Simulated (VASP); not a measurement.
# Cu (I4/mmm) in VASP: notebook

Cu is run at these levels: LDA; tasks: single point.

Everything below comes from runs of VASP 6.6.1. Logs are shortened: lines on timing, memory, paths and dates and some standing lists are left out, and cuts for length are marked.

**1. The cell of the first run**

It takes space group I4/mmm (No. 139, tetragonal). The conventional cell has a = 2.667 Å, b = 2.667 Å, c = 2.827 Å, α = 90.00°, β = 90.00°, γ = 90.00°. Within 3.1 Å of Cu (site symmetry 4/mmm) lie 14 Cu at 2.36 to 2.83 Å.

**2. Single point, LDA (10.06 Å³/atom)**

File INCAR:

```
PREC = Accurate
ENCUT = 520
EDIFF = 1E-6
ISMEAR = 0
SIGMA = 0.15
LREAL = False
LASPH = True
NELM = 60
ALGO = Fast
ISIF = 2
LWAVE = False
LCHARG = True
GGA = CA
LELF = True
LVHAR = True
NBANDS = 12
```

File KPOINTS:

```
Automatic mesh
0
Gamma
  24 24 24
```

File POSCAR:

```
Cu
1.0
   -1.3335799698      1.3335799698      1.4134614100
    1.3335799698     -1.3335799698      1.4134614100
    1.3335799698      1.3335799698     -1.4134614100
Cu
1
Direct
    0.0000000000      0.0000000000      0.0000000000
```

Potentials or basis: VASP PAW LDA potentials, release 64 (Cu).

Started as:

```console
cat potpaw_LDA.64/Cu/POTCAR > POTCAR
mpirun -np 1 vasp_std > vasp.out
```

OUTCAR:

```text
PREC = Accurate
   ENCUT = 520
   EDIFF = 1E-6
   ISMEAR = 0
   LREAL = False
   LASPH = True
   NELM = 60
   ISIF = 2
   GGA = CA

 ion  position               nearest neighbor table
   1  0.000  0.000  0.000-

  LATTYP: Found a body centered tetragonal cell.
 ALAT       =     2.6671599396
 C/A-ratio  =     1.0599000000

  Lattice vectors:

 A1 = (  -1.3335799698,   1.3335799698,   1.4134614100)
 A2 = (   1.3335799698,  -1.3335799698,   1.4134614100)
 A3 = (   1.3335799698,   1.3335799698,  -1.4134614100)

Analysis of symmetry for initial positions (statically):
=====================================================================
 Subroutine PRICEL returns:
 Original cell was already a primitive cell.

 Routine SETGRP: Setting up the symmetry group for a
 body centered tetragonal supercell.

 Subroutine GETGRP returns: Found 16 space group operations
 (whereof 16 operations were pure point group operations)
 out of a pool of 16 trial point group operations.

The static configuration has the point symmetry D_4h.

Analysis of symmetry for dynamics (positions and initial velocities):
=====================================================================
 Subroutine PRICEL returns:
 Original cell was already a primitive cell.

 Routine SETGRP: Setting up the symmetry group for a
 body centered tetragonal supercell.

 Subroutine GETGRP returns: Found 16 space group operations
 (whereof 16 operations were pure point group operations)
 out of a pool of 16 trial point group operations.

The dynamic configuration has the point symmetry D_4h.

 Subroutine INISYM returns: Found 16 space group operations
 (whereof 16 operations are pure point group operations),
 and found     1 'primitive' translations

----------------------------------------------------------------------------------------

                                     Primitive cell

  volume of cell :      10.0550

  direct lattice vectors                    reciprocal lattice vectors
    -1.333579970  1.333579970  1.413461410     0.000000000  0.374930646  0.353741529
     1.333579970 -1.333579970  1.413461410     0.374930646  0.000000000  0.353741529
     1.333579970  1.333579970 -1.413461410     0.374930646  0.374930646  0.000000000

  length of vectors
     2.356850489  2.356850489  2.356850489     0.515466836  0.515466836  0.530232005

  position of ions in fractional coordinates (direct lattice)
     0.000000000  0.000000000  0.000000000

  ion indices of the primitive-cell ions
   primitive index   ion index
                 1           1

----------------------------------------------------------------------------------------

 KPOINTS: Automatic mesh

Automatic generation of k-mesh.
 Grid dimensions read from file:
 generate k-points for:   24   24   24

 Generating k-lattice:

  Cartesian coordinates                     Fractional coordinates (reciprocal lattice)
     0.000000000  0.015622110  0.014739230     0.041666667  0.000000000  0.000000000
     0.015622110  0.000000000  0.014739230     0.000000000  0.041666667  0.000000000
     0.015622110  0.015622110  0.000000000     0.000000000  0.000000000  0.041666667

  Length of vectors
     0.021477785  0.021477785  0.022093000

  Shift w.r.t. Gamma in fractional coordinates (k-lattice)
     0.000000000  0.000000000  0.000000000

 Subroutine IBZKPT returns following result:
 ===========================================

 Found   1063 irreducible k-points:

 Following reciprocal coordinates:
            Coordinates               Weight
  0.000000  0.000000  0.000000      1.000000
  0.041667  0.000000 -0.000000      8.000000
  0.083333  0.000000  0.000000      8.000000
  0.125000  0.000000 -0.000000      8.000000
  0.166667  0.000000 -0.000000      8.000000
  0.208333  0.000000 -0.000000      8.000000
[... 16 lines left out ...]
  0.416667  0.041667  0.000000     16.000000
  0.458333  0.041667  0.000000     16.000000
 [... further k-points ...]
   k-points           NKPTS =   1063   k-points in BZ     NKDIM =   1063   number of bands    NBANDS=     12
   number of dos      NEDOS =    301   number of ions     NIONS =      1
   total plane-waves  NPLWV =   5832
   dimension x,y,z NGX =    18 NGY =   18 NGZ =   18
   dimension x,y,z NGXF=    36 NGYF=   36 NGZF=   36
   ions per type =               1
   NGX,Y,Z   is equivalent  to a cutoff of  12.70, 12.70, 12.70 a.u.
   NGXF,Y,Z  is equivalent  to a cutoff of  25.39, 25.39, 25.39 a.u.
 SYSTEM =  unknown system
   PREC   = accura    normal or accurate (medium, high low for compatibility)
   ISTART =      0    job   : 0-new  1-cont  2-samecut
   ICHARG =      2    charge: 1-file 2-atom 10-const
   ISPIN  =      1    spin polarized calculation?
   LNONCOLLINEAR =      F non collinear calculations
   LSORBIT =      F    spin-orbit coupling
   LASPH  =      T    aspherical Exc in radial PAW
   ENCUT  =  520.0 eV  38.22 Ry    6.18 a.u.   4.38  4.38  4.38*2*pi/ulx,y,z
   NELM   =     60;   NELMIN=  2; NELMDL= -5     # of ELM steps
   EDIFF  = 0.1E-05   stopping-criterion for ELM
   LREAL  =      F    real-space projection
   EDIFFG = 0.1E-04   stopping-criterion for IOM
   NSW    =      0    number of steps for IOM
   IBRION =     -1    ionic relax: 0-MD 1-quasi-New 2-CG
   NFREE  =      0    steps in history (QN), initial steepest desc. (CG)
   ISIF   =      2    stress and relaxation
   ISYM   =      2    0-nonsym 1-usesym 2-fastsym
   POTIM  = 0.5000    time-step for ionic-motion
   TEBEG  =    0.0;   TEEND  =   0.0 temperature during run
   PSTRESS=    0.0 pullay stress
   NELECT =      11.0000    total number of electrons
   NUPDOWN=      -1.0000    fix difference up-down
   EMIN   =  10.00;   EMAX   =-10.00  energy-range for DOS
   EFERMI =   0.00;   METHOD = LEGACY
   ISMEAR =     0;   SIGMA  =   0.15  broadening in eV -4-tet -1-fermi 0-gaus
   EFERMI_NEDOS =   21; number of points for ismear=-14 and -15
   IALGO  =     68    algorithm
   IMIX   =      4    mixing-type and parameters
     AMIX     =   0.40;   BMIX     =  1.00
     AMIX_MAG =   1.60;   BMIX_MAG =  1.00
  volume/ion in A,a.u.               =      10.06        67.85
  Fermi-wavevector in a.u.,A,eV,Ry     =   1.686857  3.187698 38.715213  2.845488
  Thomas-Fermi vector in A             =   2.769447
   LORBIT       =      0    0 simple, 1 ext, 2 COOP (PROOUT), +10 PAW based schemes
   GGA     = CA    functional components
   LHFCALC =     F    Hartree Fock is set to
   AEXX    =    0.0000 exact exchange contribution
   IVDW    =     0    specifies the selected vdW correction
   LEPSILON=     F    determine dielectric tensor
   LRPA    =     F    only Hartree local field effects (RPA)
 non-spin polarized calculation
 RMM-DIIS sequential band-by-band and
 Gauss-broadening in eV      SIGMA  =   0.15
  energy-cutoff  :      520.00
  volume of cell :       10.06
 maximum number of plane-waves:       281
 NGX is ok and might be reduce to    18

 number of electron      11.0000000 magnetization

 Free energy of the ion-electron system (eV)
  ---------------------------------------------------
  ext. energy  EPLUGINS =         0.00000000
  ---------------------------------------------------
  free energy    TOTEN  =        -4.61697937 eV

  energy without entropy =       -4.61334407  energy(sigma->0) =       -4.61516172

 E-fermi :   9.5817     XC(G=0): -14.0725

 val. band max:        9.5810538555   @ k =   0.5000   0.3333   0.0833
 cond. band min:       9.5859297700   @ k =   0.5000   0.1250   0.0833
 fundamental gap:      0.0048759145
 Fermi energy:         9.5817105091

 k-point     1 :       0.0000    0.0000    0.0000
  band No.  band energies     occupation
      1      -1.0988      2.00000
      2       5.7440      2.00000
      3       5.7440      2.00000
      4       6.0156      2.00000
      5       6.9639      2.00000
      6       7.2483      2.00000
      7      35.3459      0.00000
      8      36.5652      0.00000
      9      36.5652      0.00000
     10      40.6172      0.00000
     11      40.6417      0.00000
     12      41.7449      0.00000

 k-point     2 :       0.0417    0.0000   -0.0000
  band No.  band energies     occupation
      1      -1.0247      2.00000
      2       5.7442      2.00000
      3       5.7530      2.00000
      4       6.0234      2.00000
      5       6.9536      2.00000
      6       7.2419      2.00000
      7      34.8996      0.00000
      8      36.1206      0.00000
      9      36.4172      0.00000
     10      39.6153      0.00000
     11      40.4983      0.00000
     12      40.9184      0.00000

 k-point     3 :       0.0833    0.0000    0.0000
  band No.  band energies     occupation
      1      -0.8042      2.00000
      2       5.7425      2.00000
      3       5.7573      2.00000
      4       6.0690      2.00000
      5       6.9241      2.00000
      6       7.2263      2.00000
      7      33.3020      0.00000
      8      35.5128      0.00000
      9      36.0388      0.00000
     10      38.7960      0.00000
     11      39.4439      0.00000
     12      39.7441      0.00000

 k-point     4 :       0.1250    0.0000   -0.0000
  band No.  band energies     occupation
      1      -0.4426      2.00000
      2       5.7215      2.00000
      3       5.7337      2.00000
      4       6.1873      2.00000
      5       6.8828      2.00000
      6       7.2090      2.00000
      7      31.1285      0.00000
      8      34.7487      0.00000
      9      35.5420      0.00000
     10      37.9782      0.00000
     11      38.3822      0.00000
     12      39.2926      0.00000

 k-point     5 :       0.1667    0.0000   -0.0000
  band No.  band energies     occupation
      1       0.0496      2.00000
      2       5.6474      2.00000
      3       5.7131      2.00000
      4       6.3743      2.00000
      5       6.8440      2.00000
      6       7.1962      2.00000
      7      28.8105      0.00000
      8      33.7982      0.00000
      9      34.9800      0.00000
     10      36.6269      0.00000
     11      38.0130      0.00000
     12      39.4414      0.00000
[... 228 lines left out ...]
      1       2.9349      2.00000
      2       5.1977      2.00000
      3       6.1307      2.00000
      4       6.8969      2.00000
      5       7.2391      2.00000
      6       7.6641      2.00000
      7      19.0478      0.00000
      8      29.2307      0.00000
      9      30.7762      0.00000
     10      34.5292      0.00000
     11      37.8418      0.00000
     12      44.1306      0.00000

 k-point    22 :       0.3750    0.0417    0.0000
  band No.  band energies     occupation
      1       3.2635      2.00000
      2       5.1228      2.00000
      3       6.6459      2.00000
      4       6.9204      2.00000
      5       7.3296      2.00000
      6       7.9630      2.00000
      7      17.2306      0.00000
      8      28.7905      0.00000
      9      30.1434      0.00000
     10      34.3105      0.00000
     11      37.7623      0.00000
     12      44.7726      0.00000

 k-point    23 :       0.4167    0.0417    0.0000
  band No.  band energies     occupation
      1       3.4179      2.00000
      2       5.0697      2.00000
      3       6.9082      2.00000
      4       7.0584      2.00000
      5       7.5469      2.00000
      6       8.3377      2.00000
      7      15.7196      0.00000
      8      28.5000      0.00000
      9      29.7033      0.00000
     10      34.1597      0.00000
     11      37.7181      0.00000
     12      44.5535      0.00000

 k-point    24 :       0.4583    0.0417    0.0000
  band No.  band energies     occupation
      1       3.4740      2.00000
      2       5.0418      2.00000
      3       6.9025      2.00000
      4       7.1817      2.00000
      5       7.7419      2.00000
      6       8.7417      2.00000
      7      14.7659      0.00000
      8      28.3705      0.00000
      9      29.4728      0.00000
     10      34.0753      0.00000
     11      37.6843      0.00000
     12      44.2572      0.00000

 [... further k-points ...]

------------------------ aborting loop because EDIFF is reached ----------------------------------------

  FORCE on cell =-STRESS in cart. coord.  units (eV):
  Direction    XX          YY          ZZ          XY          YZ          ZX
  --------------------------------------------------------------------------------------
  -------------------------------------------------------------------------------------
  Total        1.2854363      1.2854363      1.3575088      0.0000000      0.0000000      0.0000000
  in kB      204.8231680    204.8231680    216.3072959      0.0000000      0.0000000      0.0000000
  external PRESSURE =     208.6512106 kB  Pullay stress =       0.0000000 kB

 VOLUME and BASIS-vectors are now :
 -----------------------------------------------------------------------------
  energy-cutoff  :      520.00
  volume of cell :       10.06
      direct lattice vectors                 reciprocal lattice vectors
    -1.333579970  1.333579970  1.413461410     0.000000000  0.374930646  0.353741529
     1.333579970 -1.333579970  1.413461410     0.374930646  0.000000000  0.353741529
     1.333579970  1.333579970 -1.413461410     0.374930646  0.374930646  0.000000000

 POSITION                                       TOTAL-FORCE (eV/Angst)
 -----------------------------------------------------------------------------------
      0.00000      0.00000      0.00000         0.000000      0.000000      0.000000
 -----------------------------------------------------------------------------------
    total drift:                                0.000000      0.000000      0.000000

  FREE ENERGIE OF THE ION-ELECTRON SYSTEM (eV)
  ---------------------------------------------------
  free  energy   TOTEN  =        -4.6169793740 eV

  energy  without entropy=       -4.6133440736  energy(sigma->0) =       -4.61516172
```

Run time: 52 s. Hardware: 1 thread of Intel Xeon 6975P-C (Granite Rapids), shared host; peak memory 0.22 GiB.

Results:

```
Free energy            : -4.6170 eV
Pressure               : 20.9 GPa
Band gap on the k mesh : zero (an odd number of electrons rules out a gap without spin polarisation)
```

Caveat: the cell stands under pressure.

(Continued in part 2 of 2.)

The gap in the log of VASP goes by the Fermi energy; the results here count the filled bands.